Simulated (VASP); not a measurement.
The system is Zn2O.

```
CELL_PARAMETERS angstrom
3.61282 0.00000 0.00000
-1.80641 3.12879 0.00000
0.00000 0.00000 3.41637
ATOMIC_POSITIONS crystal
Zn 0.33333 0.66667 0.50000
Zn 0.66667 0.33333 0.50000
O 0.00000 0.00000 0.00000
```

The cell was generated, and may not be a known phase.

```yaml
Program: VASP 6.6.1
Task: relaxation of cell and atoms
Functional: PBE
Potentials_or_basis: VASP PAW PBE potentials, release 64 (Zn, O)
Cutoff: 600 eV
k_mesh: 6 × 6 × 6
Occupations: gaussian, width 0.2 eV
Spin: no spin polarisation
```

At the start: pressure 24.8 GPa; volume 12.87 Å³/atom.

Question: Where does the relaxation end?

Answer: Over 7 steps the energy falls by 386.3 meV/atom and the volume is 14.24 Å³/atom (+10.6 %); space group P6/mmm (No. 191, to 0.1 Å) before and after.

The path:
| step | energy change (eV) | largest force (eV/Å) | pressure (GPa) | volume (Å³) |
| --- | --- | --- | --- | --- |
| 1 | 0.0000 | 0.0000 | 24.79 | 38.62 |
| 2 | -0.9524 | 0.0000 | -7.81 | 50.26 |
| 3 | -1.0454 | 0.0000 | -2.91 | 46.76 |
| 4 | -1.0460 | 0.0000 | -3.29 | 46.98 |
| 5 | -1.1161 | 0.0000 | -2.29 | 45.28 |
| 6 | -1.1558 | 0.0000 | -0.77 | 43.44 |
| 7 | -1.1590 | 0.0000 | 0.00 | 42.71 |

Final structure:
```cif
data_structure
_symmetry_space_group_name_H-M 'P 1'
_symmetry_Int_Tables_number 1
_cell_length_a 4.0402
_cell_length_b 4.0402
_cell_length_c 3.0211
_cell_angle_alpha 90.000
_cell_angle_beta 90.000
_cell_angle_gamma 120.000
_cell_volume 42.71
loop_
_atom_site_label
_atom_site_type_symbol
_atom_site_fract_x
_atom_site_fract_y
_atom_site_fract_z
_atom_site_occupancy
Zn1 Zn 0.33333 0.66667 0.50000 1
Zn2 Zn 0.66667 0.33333 0.50000 1
O1 O 0.00000 0.00000 0.00000 1
```

Cost: the PBE cell relaxation behind this (3 atoms in its input) needed 2.5 min of wall time on one MPI rank of Intel Xeon 8481C. Command: `mpirun -np 1 vasp_std > vasp.out`. The host was shared, so the time is rough.
